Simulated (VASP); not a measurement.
# InP (F-43m) in VASP: single point with r2SCAN

Aim: the single point of InP with r2SCAN.

Everything below comes from runs of VASP 6.6.1. Logs are shortened: lines on timing, memory, paths and dates and some standing lists are left out, and cuts for length are marked.

## (1) The cell of the first run

Symmetry: F-43m, No. 216, cubic system. Conventional cell: a = 5.907 Å, b = 5.907 Å, c = 5.907 Å, α = 90.00°, β = 90.00°, γ = 90.00°. Within 3.4 Å of In (site symmetry -43m) lie 4 P at 2.56 Å. P (site symmetry -43m) has 4 In at 2.56 Å within 3.4 Å.

## (2) Single point, r2SCAN

POSCAR

```
InP
1.0
    0.0000000000      2.9534034808      2.9534034808
    2.9534034808      0.0000000000      2.9534034808
    2.9534034808      2.9534034808      0.0000000000
In P
1 1
Direct
    0.0000000000      0.0000000000      0.0000000000
    0.7500000000      0.7500000000      0.7500000000
```

INCAR.step1

```
SYSTEM = InP
ALGO = Normal
EDIFF = 1E-5
ENCUT = 550
GGA = PE
GGA_COMPAT = .FALSE.
ISMEAR = 0
LASPH = .TRUE.
LCHARG = .FALSE.
LREAL = .FALSE.
LWAVE = .TRUE.
NBANDS = 16
NELM = 120
PREC = Accurate
SIGMA = 0.02
```

INCAR.step2

```
SYSTEM = InP
ALGO = Normal
EDIFF = 1E-6
ENCUT = 550
GGA_COMPAT = .FALSE.
ISIF = 2
ISMEAR = 0
ISTART = 1
LASPH = .TRUE.
LCHARG = .TRUE.
LELF = .TRUE.
LMIXTAU = .TRUE.
LREAL = .FALSE.
LVHAR = .TRUE.
LWAVE = .FALSE.
METAGGA = R2SCAN
NBANDS = 16
NELM = 120
PREC = Accurate
SIGMA = 0.02
```

KPOINTS

```
k-points
0
G
  8 8 8
  0 0 0
```

Potentials or basis: VASP PAW PBE potentials, release 64 (In_d, P).

Command:

```
$ cat potpaw_PBE.64/In_d/POTCAR potpaw_PBE.64/P/POTCAR > POTCAR
$ cp INCAR.step1 INCAR
$ mpirun -np 1 vasp_std > vasp.out
$ cp INCAR.step2 INCAR
$ mpirun -np 1 vasp_std > vasp.out
```

OUTCAR:

```text
SYSTEM = InP
   EDIFF = 1E-6
   ENCUT = 550
   ISIF = 2
   ISMEAR = 0
   ISTART = 1
   LASPH = .TRUE.
   LREAL = .FALSE.
   METAGGA = R2SCAN
   NELM = 120
   PREC = Accurate

 ion  position               nearest neighbor table
   1  0.000  0.000  0.000-   2 2.56   2 2.56   2 2.56   2 2.56
   2  0.750  0.750  0.750-   1 2.56   1 2.56   1 2.56   1 2.56

  LATTYP: Found a face centered cubic cell.
 ALAT       =     5.9068069616

  Lattice vectors:

 A1 = (   0.0000000000,   2.9534034808,   2.9534034808)
 A2 = (   2.9534034808,   0.0000000000,   2.9534034808)
 A3 = (   2.9534034808,   2.9534034808,   0.0000000000)

Analysis of symmetry for initial positions (statically):
=====================================================================
 Subroutine PRICEL returns:
 Original cell was already a primitive cell.

 Routine SETGRP: Setting up the symmetry group for a
 face centered cubic supercell.

 Subroutine GETGRP returns: Found 24 space group operations
 (whereof 24 operations were pure point group operations)
 out of a pool of 48 trial point group operations.

The static configuration has the point symmetry T_d .

Analysis of symmetry for dynamics (positions and initial velocities):
=====================================================================
 Subroutine PRICEL returns:
 Original cell was already a primitive cell.

 Routine SETGRP: Setting up the symmetry group for a
 face centered cubic supercell.

 Subroutine GETGRP returns: Found 24 space group operations
 (whereof 24 operations were pure point group operations)
 out of a pool of 48 trial point group operations.

The dynamic configuration has the point symmetry T_d .

 Subroutine INISYM returns: Found 24 space group operations
 (whereof 24 operations are pure point group operations),
 and found     1 'primitive' translations

----------------------------------------------------------------------------------------

                                     Primitive cell

  volume of cell :      51.5227

  direct lattice vectors                    reciprocal lattice vectors
     0.000000000  2.953403481  2.953403481    -0.169296205  0.169296205  0.169296205
     2.953403481  0.000000000  2.953403481     0.169296205 -0.169296205  0.169296205
     2.953403481  2.953403481  0.000000000     0.169296205  0.169296205 -0.169296205

  length of vectors
     4.176743258  4.176743258  4.176743258     0.293229628  0.293229628  0.293229628
[... 80 lines left out ...]
   NELM   =    120;   NELMIN=  2; NELMDL=  0     # of ELM steps
   EDIFF  = 0.1E-05   stopping-criterion for ELM
   LREAL  =      F    real-space projection
   EDIFFG = 0.1E-04   stopping-criterion for IOM
   NSW    =      0    number of steps for IOM
   IBRION =     -1    ionic relax: 0-MD 1-quasi-New 2-CG
   NFREE  =      0    steps in history (QN), initial steepest desc. (CG)
   ISIF   =      2    stress and relaxation
   ISYM   =      2    0-nonsym 1-usesym 2-fastsym
   POTIM  = 0.5000    time-step for ionic-motion
   TEBEG  =    0.0;   TEEND  =   0.0 temperature during run
   PSTRESS=    0.0 pullay stress
   NELECT =      18.0000    total number of electrons
   NUPDOWN=      -1.0000    fix difference up-down
   EMIN   =  10.00;   EMAX   =-10.00  energy-range for DOS
   EFERMI =   0.00;   METHOD = LEGACY
   ISMEAR =     0;   SIGMA  =   0.02  broadening in eV -4-tet -1-fermi 0-gaus
   EFERMI_NEDOS =   21; number of points for ismear=-14 and -15
   IALGO  =     38    algorithm
   IMIX   =      4    mixing-type and parameters
     AMIX     =   0.40;   BMIX     =  1.00
     AMIX_MAG =   1.60;   BMIX_MAG =  1.00
  volume/ion in A,a.u.               =      25.76       173.85
  Fermi-wavevector in a.u.,A,eV,Ry     =   1.153009  2.178872 18.088006  1.329431
  Thomas-Fermi vector in A             =   2.289657
   LORBIT       =      0    0 simple, 1 ext, 2 COOP (PROOUT), +10 PAW based schemes
   METAGGA = R2SCAN    functional components
   LHFCALC =     F    Hartree Fock is set to
   AEXX    =    0.0000 exact exchange contribution
   IVDW    =     0    specifies the selected vdW correction
   LEPSILON=     F    determine dielectric tensor
   LRPA    =     F    only Hartree local field effects (RPA)
 non-spin polarized calculation
 Gauss-broadening in eV      SIGMA  =   0.02
  energy-cutoff  :      550.00
  volume of cell :       51.52
 maximum number of plane-waves:      1540
   NGX = 15   NGY = 15   NGZ = 15

 number of electron      18.0000009 magnetization

 Free energy of the ion-electron system (eV)
  ---------------------------------------------------
  ext. energy  EPLUGINS =         0.00000000
  ---------------------------------------------------
  free energy    TOTEN  =       -32.29771044 eV

  energy without entropy =      -32.29771044  energy(sigma->0) =      -32.29771044

 E-fermi :   4.8535     XC(G=0):  -9.7723

 val. band max:        4.7581470885   @ k =   0.0000   0.0000   0.0000
 cond. band min:       5.7904895995   @ k =   0.0000   0.0000   0.0000
 fundamental gap:      1.0323425110
 Fermi energy:         4.8535010311

 k-point     1 :       0.0000    0.0000    0.0000
  band No.  band energies     occupation
      1      -9.8542      2.00000
      2      -9.8542      2.00000
      3      -9.8542      2.00000
      4      -9.6874      2.00000
      5      -9.6874      2.00000
      6      -7.0796      2.00000
[... 433 lines left out ...]
      3      -9.7846      2.00000
      4      -9.6930      2.00000
      5      -9.6749      2.00000
      6      -5.0354      2.00000
[... 8 lines left out ...]
     15      15.9834      0.00000
     16      16.6394      0.00000

 [... further k-points ...]

------------------------ aborting loop because EDIFF is reached ----------------------------------------

  FORCE on cell =-STRESS in cart. coord.  units (eV):
  Direction    XX          YY          ZZ          XY          YZ          ZX
  --------------------------------------------------------------------------------------
  -------------------------------------------------------------------------------------
  Total       -0.0295960     -0.0295960     -0.0295960      0.0000000      0.0000000      0.0000000
  in kB       -0.9203340     -0.9203340     -0.9203340      0.0000000      0.0000000      0.0000000
  external PRESSURE =      -0.9203340 kB  Pullay stress =       0.0000000 kB

 VOLUME and BASIS-vectors are now :
 -----------------------------------------------------------------------------
  energy-cutoff  :      550.00
  volume of cell :       51.52
      direct lattice vectors                 reciprocal lattice vectors
     0.000000000  2.953403481  2.953403481    -0.169296205  0.169296205  0.169296205
     2.953403481  0.000000000  2.953403481     0.169296205 -0.169296205  0.169296205
     2.953403481  2.953403481  0.000000000     0.169296205  0.169296205 -0.169296205

 POSITION                                       TOTAL-FORCE (eV/Angst)
 -----------------------------------------------------------------------------------
      0.00000      0.00000      0.00000         0.000000     -0.000000     -0.000000
      4.43011      4.43011      4.43011        -0.000000      0.000000      0.000000
 -----------------------------------------------------------------------------------
    total drift:                                0.000000      0.000000      0.000000

  FREE ENERGIE OF THE ION-ELECTRON SYSTEM (eV)
  ---------------------------------------------------
  free  energy   TOTEN  =       -32.2977104449 eV

  energy  without entropy=      -32.2977104449  energy(sigma->0) =      -32.29771044
```

OUTCAR.step1:

```text
SYSTEM = InP
   EDIFF = 1E-5
   ENCUT = 550
   GGA = PE
   ISMEAR = 0
   LASPH = .TRUE.
   LREAL = .FALSE.
[... 676 lines left out ...]
      0.00000      0.00000      0.00000        -0.000000      0.000000     -0.000000
      4.43011      4.43011      4.43011         0.000000     -0.000000      0.000000
 -----------------------------------------------------------------------------------
    total drift:                                0.000000      0.000000      0.000000

  FREE ENERGIE OF THE ION-ELECTRON SYSTEM (eV)
  ---------------------------------------------------
  free  energy   TOTEN  =        -8.3990996442 eV

  energy  without entropy=       -8.3990996442  energy(sigma->0) =       -8.39909964
```

Wall time 70 s (1 thread of Intel Xeon 8481C, shared host); peak memory 0.2 GiB.

Results:

- Free energy: -32.2977 eV
- Pressure: -0.1 GPa
- Band gap on the k mesh: 1.03 eV

Caveat: the PAW data sets were made with another functional, which shifts forces and pressure a little; spin-orbit coupling is left out, which moves the levels of the heavy elements.
